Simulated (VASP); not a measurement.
Runs of VASP 6.6.1 on ZnF2. It takes space group Fm-3m (No. 225, cubic). Conventional cell: a = 4.985 Å, b = 4.985 Å, c = 4.985 Å, α = 90.00°, β = 90.00°, γ = 90.00°. Within 2.9 Å of Zn (site symmetry m-3m) lie 8 F at 2.16 Å. Within 2.9 Å of F (site symmetry -43m) lie 4 Zn at 2.16 Å and 6 F at 2.49 Å. 

```tsv
level	potentials or basis	k mesh	cutoff (eV)	gap on the mesh (eV)	pressure (GPa)
r2SCAN	VASP PAW PBE potentials, release 64 (Zn, F)	4 × 4 × 4	660	4.26	0.3
LDA	VASP PAW LDA potentials, release 64 (Zn, F)	4 × 4 × 4	600	3.29	-5.8
PBEsol	VASP PAW PBE potentials, release 64 (Zn, F)	8 × 8 × 8	600	3.36	0.7
PBE	VASP PAW PBE potentials, release 64 (Zn, F)	6 × 6 × 6	600	(b)	7.5
r2SCAN	VASP PAW PBE potentials, release 64 (Zn, F)	6 × 6 × 6	660	(a)	0.3
```

Alike in all rows: task single point; no spin polarisation; cell as given; smearing gaussian 0.01 eV.

Fill in the values left out.

(a) 4.28; (b) 3.54.

Caveats: some runs use coarse meshes; the PAW data sets were made with another functional, which shifts forces and pressure a little (some runs).

A k mesh can miss the band edges.

Wall time of the runs with 3 atoms in the input: LDA single point, 3.2 s; PBE single point, 7.4 s; PBEsol single point, 9.2 s; r2SCAN single point (2 runs), 20 to 31 s each. They ran on one MPI rank of Intel Xeon 6975P-C (Granite Rapids). The times give a sense of scale, and aren't a controlled comparison. The hosts were shared with other jobs.
